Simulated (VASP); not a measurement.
Input of a VASP 6.6.1 run:

File INCAR:

```
PREC     = Accurate       # precision mode
ENCUT    = 600            # plane-wave cutoff, eV
EDIFF    = 1E-6           # SCF threshold, eV
ISMEAR   = 0              # smearing method
SIGMA    = 0.1            # smearing width, eV
LREAL    = F              # projectors in reciprocal space
LASPH    = T              # aspherical terms in the spheres
NELM     = 80             # most SCF steps
ALGO     = Normal         # electronic algorithm
ISIF     = 4              # what is computed and relaxed
LWAVE    = F              # write WAVECAR
LCHARG   = F              # write CHGCAR
GGA      = PS             # functional
IBRION   = 2              # ionic algorithm
NSW      = 50             # ionic steps
EDIFFG   = -0.01          # ionic threshold
```

The input KPOINTS:

```
Automatic mesh
0
Gamma
  8 8 10
```

Contents of POSCAR:

```
Zr2N
1.0
    5.4232211045      0.0000000000      0.0000000000
    0.0000000000      5.4232211045      0.0000000000
    0.0000000000      0.0000000000      3.3050272937
Zr N
4 2
Direct
    0.2962523256      0.2962523256      0.0000000000
    0.7037476744      0.7037476744      0.0000000000
    0.7962523256      0.2037476744      0.5000000000
    0.2037476744      0.7962523256      0.5000000000
    0.0000000000      0.0000000000      0.0000000000
    0.5000000000      0.5000000000      0.5000000000
```

Potentials or basis: VASP PAW PBE potentials, release 64 (Zr_sv, N).

Launch:

```sh
$ cat potpaw_PBE.64/Zr_sv/POTCAR potpaw_PBE.64/N/POTCAR > POTCAR
$ mpirun -np 1 vasp_std > vasp.out
```

**Question.** Predict the band gap on the k mesh.

**Answer.** Zero (bands 29 and 30 overlap by 2.51 eV).

Step by step:
| step | energy change (eV) | largest force (eV/Å) | pressure (GPa) | volume (Å³) |
| --- | --- | --- | --- | --- |
| 1 | 0.0000 | 0.0594 | -5.17 | 97.21 |
| 2 | -0.0006 | 0.0290 | -5.11 | 97.21 |
| 3 | -0.0007 | 0.0094 | -5.07 | 97.21 |
| 4 | -0.0007 | 0.0038 | -5.07 | 97.21 |

Caveat: the PAW data sets were made with another functional, which shifts forces and pressure a little.

Timing: the PBEsol cell relaxation behind this (6 atoms in its input) took 11 min of wall time on one MPI rank of Intel Xeon Platinum 8488C (Sapphire Rapids). The host was shared with other jobs.
